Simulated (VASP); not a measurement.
# C (a cell with a defect) in VASP: single point with PBE

Aim: the single point of C (a cell with a defect) with PBE.

Program: VASP 6.6.1. These are calculated values, not measurements. Logs are shortened: lines on timing, memory, paths and dates and some standing lists are left out, and cuts for length are marked.

### Step 1. The cell of the first run

The cell holds a defect, 63 atoms: a = 7.140 Å, b = 7.140 Å, c = 7.140 Å, α = 90.00°, β = 90.00°, γ = 90.00°.

### Step 2. Single point, PBE

The input, INCAR:

```
PREC = Accurate
ENCUT = 520
EDIFF = 1E-6
ISMEAR = 0
SIGMA = 0.05
LREAL = Auto
LASPH = T
NELM = 80
ALGO = Normal
ISIF = 2
LWAVE = F
LCHARG = T
GGA = PE
LELF = T
LVHAR = T
NBANDS = 163
NELECT = 254.0
```

The input, KPOINTS:

```
Automatic mesh
0
Gamma
  2 2 2
```

The input, POSCAR:

```
C
1.0
    7.1400000000      0.0000000000      0.0000000000
    0.0000000000      7.1400000000      0.0000000000
    0.0000000000      0.0000000000      7.1400000000
C
63
Direct
    0.5005457983      0.0009553221      0.0014310924
    0.6267508403      0.1270418768      0.1271791317
    0.7503908964      0.2506141457     -0.0007369748
    0.8749714286      0.3750844538      0.1235124650
    0.7521882353      0.0037084034      0.2535067227
    0.8800484594      0.1310406162      0.3793278711
   -0.0009084034     -0.0022827731      0.0013941176
    0.1259162465      0.1243672269      0.1241477591
    0.2507746499      0.2498109244      0.0003165266
    0.3759358543      0.3754935574      0.1263212885
    0.4974921569      0.4995481793      0.0010717087
    0.6240585434      0.6261969188      0.1247738095
    0.7496380952      0.7524467787      0.0021805322
    0.8750099440      0.8769624650      0.1271077031
    0.2511599440      0.0002574230      0.2505345938
    0.3770200280      0.1263967787      0.3766518207
    0.5035703081      0.2520596639      0.2533508403
    0.6334100840      0.3787844538      0.3800792717
    0.7500722689      0.5023070028      0.2482924370
    0.8761407563      0.6252948179      0.3722529412
    0.5029385154      0.0028969188      0.5020306723
    0.6328943978      0.1313140056      0.6277978992
    0.7697788515      0.2621586835      0.5049852941
    0.7503362745      0.0000549020      0.7512617647
    0.8770603641      0.1234053221      0.8752578431
   -0.0019683473      0.4988016807     -0.0029254902
    0.1238634454      0.6241435574      0.1231602241
    0.2486708683      0.7489043417     -0.0010065826
    0.3749739496      0.8751130252      0.1252002801
    0.0026715686      0.2502281513      0.2480382353
    0.1243498599      0.3764316527      0.3726247899
    0.2510829132      0.4996736695      0.2484642857
    0.3752651261      0.6249501401      0.3753892157
    0.5002473389      0.7513147059      0.2509246499
    0.6264040616      0.8772198880      0.3769421569
    0.0019249300     -0.0001593838      0.5007560224
    0.1241637255      0.1239903361      0.6274126050
    0.2492331933      0.2503194678      0.5004439776
    0.3749644258      0.3743990196      0.6244450980
    0.5017399160      0.5009452381      0.5013512605
    0.6252669468      0.6247119048      0.6282992997
    0.7501477591      0.7495532213      0.5004894958
    0.8745710084      0.8743707283      0.6247336134
    0.2508277311     -0.0019068627      0.7499445378
    0.3756640056      0.1250885154      0.8752861345
    0.5016844538      0.2510609244      0.7506575630
    0.6250595238      0.3782072829      0.8748640056
    0.7392959384      0.5093260504      0.7603413165
    0.8702810924      0.6231962185      0.8734485994
   -0.0007945378      0.7515008403      0.2481690476
    0.1252796919      0.8744833333      0.3750040616
   -0.0009287115      0.5020355742      0.4848836134
    0.1174067227      0.6180942577      0.6214970588
    0.2489497199      0.7487591036      0.4999932773
    0.3749309524      0.8751718487      0.6259840336
    0.0031950980      0.2365837535      0.7570492997
    0.1199053221      0.3708498599      0.8708344538
    0.2456756303      0.4968652661      0.7474459384
    0.3720623249      0.6235133053      0.8736913165
    0.4975778711      0.7509415966      0.7499414566
    0.6243879552      0.8755315126      0.8759004202
   -0.0028421569      0.7466292717      0.7485109244
    0.1235452381      0.8727033613      0.8740036415
```

Potentials or basis: VASP PAW PBE potentials, release 64 (C).

Launch:

```bash
cat potpaw_PBE.64/C/POTCAR > POTCAR
mpirun -np 1 vasp_std > vasp.out
```

OUTCAR:

```text
PREC = Accurate
   ENCUT = 520
   EDIFF = 1E-6
   ISMEAR = 0
   LREAL = Auto
   LASPH = T
   NELM = 80
   ISIF = 2
   GGA = PE
   NELECT = 254.0

 ion  position               nearest neighbor table
   1  0.501  0.001  0.001-  61 1.55  45 1.55  29 1.55   2 1.56
   2  0.627  0.127  0.127-  17 1.54   5 1.55   3 1.55   1 1.56
   3  0.750  0.251  0.999-   4 1.54   2 1.55  47 1.56  25 1.56
   4  0.875  0.375  0.124-  26 1.54   3 1.54  19 1.55  30 1.55
   5  0.752  0.004  0.254-   2 1.55  35 1.55  14 1.55   6 1.57
   6  0.880  0.131  0.379-  23 1.52  30 1.54  36 1.54   5 1.57
[... 43 lines left out ...]
  50  0.999  0.752  0.248-  14 1.53  20 1.54  51 1.55  27 1.55
  51  0.125  0.874  0.375-  54 1.54  36 1.54  50 1.55  15 1.55
  52  0.999  0.502  0.485-  20 1.48  31 1.50  53 1.53
  53  0.117  0.618  0.621-  52 1.53  58 1.55  62 1.55  54 1.58
  54  0.249  0.749  0.500-  51 1.54  33 1.54  55 1.56  53 1.58
  55  0.375  0.875  0.626-  60 1.53  44 1.53  54 1.56  21 1.57
  56  0.003  0.237  0.757-  25 1.48  37 1.50  57 1.51
  57  0.120  0.371  0.871-  56 1.51  58 1.55  26 1.55   9 1.57
  58  0.246  0.497  0.747-  39 1.55  57 1.55  53 1.55  59 1.56
  59  0.372  0.624  0.874-  28 1.54  60 1.55  11 1.55  58 1.56
  60  0.498  0.751  0.750-  55 1.53  41 1.55  59 1.55  61 1.56
  61  0.624  0.876  0.876-  13 1.54   1 1.55  24 1.55  60 1.56
  62  0.997  0.747  0.749-  43 1.54  49 1.55  53 1.55  63 1.56
  63  0.124  0.873  0.874-  28 1.54  44 1.55   7 1.55  62 1.56

  LATTYP: Found a simple cubic cell.
 ALAT       =     7.1400000000

  Lattice vectors:

 A1 = (   7.1400000000,   0.0000000000,   0.0000000000)
 A2 = (   0.0000000000,   7.1400000000,   0.0000000000)
 A3 = (   0.0000000000,   0.0000000000,   7.1400000000)

Analysis of symmetry for initial positions (statically):
=====================================================================
 Subroutine PRICEL returns:
 Original cell was already a primitive cell.

 Routine SETGRP: Setting up the symmetry group for a
 simple cubic supercell.

 Subroutine GETGRP returns: Found  1 space group operations
 (whereof  1 operations were pure point group operations)
 out of a pool of 48 trial point group operations.

The static configuration has the point symmetry C_1 .

Analysis of symmetry for dynamics (positions and initial velocities):
=====================================================================
 Subroutine PRICEL returns:
[... 218 lines left out ...]
   IBRION =     -1    ionic relax: 0-MD 1-quasi-New 2-CG
   NFREE  =      0    steps in history (QN), initial steepest desc. (CG)
   ISIF   =      2    stress and relaxation
   ISYM   =      2    0-nonsym 1-usesym 2-fastsym
   POTIM  = 0.5000    time-step for ionic-motion
   TEBEG  =    0.0;   TEEND  =   0.0 temperature during run
   PSTRESS=    0.0 pullay stress
   NELECT =     254.0000    total number of electrons
   NUPDOWN=      -1.0000    fix difference up-down
   EMIN   =  10.00;   EMAX   =-10.00  energy-range for DOS
   EFERMI =   0.00;   METHOD = LEGACY
   ISMEAR =     0;   SIGMA  =   0.05  broadening in eV -4-tet -1-fermi 0-gaus
   EFERMI_NEDOS =   21; number of points for ismear=-14 and -15
   IALGO  =     38    algorithm
   IMIX   =      4    mixing-type and parameters
     AMIX     =   0.40;   BMIX     =  1.00
     AMIX_MAG =   1.60;   BMIX_MAG =  1.00
  volume/ion in A,a.u.               =       5.78        38.99
  Fermi-wavevector in a.u.,A,eV,Ry     =   1.452071  2.744016 28.688024  2.108510
  Thomas-Fermi vector in A             =   2.569495
   LORBIT       =      0    0 simple, 1 ext, 2 COOP (PROOUT), +10 PAW based schemes
   GGA     = PE    functional components
   LHFCALC =     F    Hartree Fock is set to
   AEXX    =    0.0000 exact exchange contribution
   IVDW    =     0    specifies the selected vdW correction
   LEPSILON=     F    determine dielectric tensor
   LRPA    =     F    only Hartree local field effects (RPA)
 non-spin polarized calculation
 Gauss-broadening in eV      SIGMA  =   0.05
  energy-cutoff  :      520.00
  volume of cell :      363.99
 maximum number of plane-waves:      9808
 NGX is ok and might be reduce to    54

 number of electron     253.9999997 magnetization

 Free energy of the ion-electron system (eV)
  ---------------------------------------------------
  ext. energy  EPLUGINS =         0.00000000
  ---------------------------------------------------
  free energy    TOTEN  =      -542.87044051 eV

  energy without entropy =     -542.86106241  energy(sigma->0) =     -542.86575146

 E-fermi :  11.9092     XC(G=0): -13.1995

 val. band max:       11.8943563729   @ k =   0.5000   0.5000   0.5000
 cond. band min:      11.9177919179   @ k =   0.0000   0.5000   0.5000
 fundamental gap:      0.0234355450
 Fermi energy:        11.9092055400

 k-point     1 :       0.0000    0.0000    0.0000
  band No.  band energies     occupation
      1     -12.0187      2.00000
      2      -9.8432      2.00000
      3      -9.8353      2.00000
      4      -9.7780      2.00000
      5      -9.7661      2.00000
      6      -9.7059      2.00000
[... 1125 lines left out ...]
    138      15.3991      0.00000
    139      15.4098      0.00000
 [bands above 139 left out]

------------------------ aborting loop because EDIFF is reached ----------------------------------------

  FORCE on cell =-STRESS in cart. coord.  units (eV):
  Direction    XX          YY          ZZ          XY          YZ          ZX
  --------------------------------------------------------------------------------------
  -------------------------------------------------------------------------------------
  Total       23.2595800     31.8432435     36.8396584     -6.7861354     -3.4467173     -5.1390527
  in kB      102.3806341    140.1629549    162.1554469    -29.8702231    -15.1712586    -22.6203342
  external PRESSURE =     134.8996786 kB  Pullay stress =       0.0000000 kB

 VOLUME and BASIS-vectors are now :
 -----------------------------------------------------------------------------
  energy-cutoff  :      520.00
  volume of cell :      363.99
      direct lattice vectors                 reciprocal lattice vectors
     7.140000000  0.000000000  0.000000000     0.140056022  0.000000000  0.000000000
     0.000000000  7.140000000  0.000000000     0.000000000  0.140056022  0.000000000
     0.000000000  0.000000000  7.140000000     0.000000000  0.000000000  0.140056022

 POSITION                                       TOTAL-FORCE (eV/Angst)
 -----------------------------------------------------------------------------------
      3.57390      0.00682      0.01022         0.005353     -0.000647     -0.051009
      4.47500      0.90708      0.90806        -0.023105     -0.044132     -0.060895
      5.35779      1.78939      7.13474        -0.003940     -0.016165      0.037772
      6.24730      2.67810      0.88188         0.026135      0.021147      0.048337
      5.37062      0.02648      1.81004         0.013677     -0.191273     -0.197617
      6.28355      0.93563      2.70840        -0.321447     -0.262114     -0.230992
[... 55 lines left out ...]
      7.11971      5.33093      5.34437         0.056317      0.060661      0.033941
      0.88211      6.23110      6.24039         0.022653      0.039747      0.017115
 -----------------------------------------------------------------------------------
    total drift:                                0.028883      0.035381      0.018370

  FREE ENERGIE OF THE ION-ELECTRON SYSTEM (eV)
  ---------------------------------------------------
  free  energy   TOTEN  =      -542.8704405119 eV

  energy  without entropy=     -542.8610624071  energy(sigma->0) =     -542.86575146
```

Run time: 33 min. Hardware: 1 thread of AMD EPYC 7R43 (Zen 3), shared host; peak memory 0.53 GiB.

What came out:

```yaml
Free_energy: -542.8704 eV
Largest_force: 2.656 eV/Å
```

Forces on the atoms (eV/Å):
```
C    0.005 -0.001 -0.051
C   -0.023 -0.044 -0.061
C   -0.004 -0.016  0.038
C    0.026  0.021  0.048
C    0.014 -0.191 -0.198
C   -0.321 -0.262 -0.231
C    0.018  0.007  0.044
C   -0.018  0.019  0.061
C    0.066  0.053  0.050
C    0.011 -0.016  0.002
C    0.047  0.017  0.032
C    0.034 -0.037  0.044
C    0.066  0.033  0.023
C    0.008 -0.038 -0.047
C   -0.018  0.011  0.018
C   -0.051  0.004 -0.003
C   -0.103 -0.013 -0.105
C   -0.069 -0.305 -0.047
C    0.078 -0.078  0.082
C    0.048  0.008  0.109
C   -0.020 -0.015 -0.031
C    0.209  0.209 -0.340
C   -1.786 -1.621 -1.112
C    0.112  0.076 -0.043
C    0.030  0.064  0.085
C    0.056  0.043  0.072
C    0.015  0.005  0.041
C    0.021  0.012  0.015
C    0.008 -0.002 -0.011
C   -0.101  0.035  0.071
C   -0.107  0.043  0.169
C    0.001 -0.005  0.033
C    0.046 -0.020  0.022
C    0.009 -0.029  0.008
C   -0.005 -0.044 -0.032
C   -0.092  0.040  0.016
C   -0.114  0.167 -0.001
C   -0.063  0.042  0.031
C    0.003  0.052  0.041
C    0.051 -0.060  0.051
C    0.160 -0.062 -0.024
C    0.019 -0.004 -0.001
C    0.041  0.028  0.023
C    0.004  0.065 -0.006
C    0.057  0.022 -0.042
C    0.078  0.109 -0.042
C    0.115 -0.006  0.018
C    0.228  0.209  0.288
C    0.065  0.099  0.121
C    0.008  0.032 -0.003
C   -0.003  0.048  0.019
C    0.355  0.561  0.152
C    0.115  0.153 -0.023
C    0.100  0.104  0.047
C    0.077  0.076 -0.041
C    0.171  0.139  0.425
C    0.086  0.025  0.134
C    0.032  0.042  0.035
C    0.037  0.019  0.017
C    0.061  0.019  0.006
C    0.027  0.059 -0.047
C    0.056  0.061  0.034
C    0.023  0.040  0.017
```

Caveat: the k points lie up to 0.44 Å⁻¹ apart; the cell carries a net charge on a neutralising background, which shifts energy and pressure; the cell is charged against a uniform background, so pressure and absolute levels hang on convention.
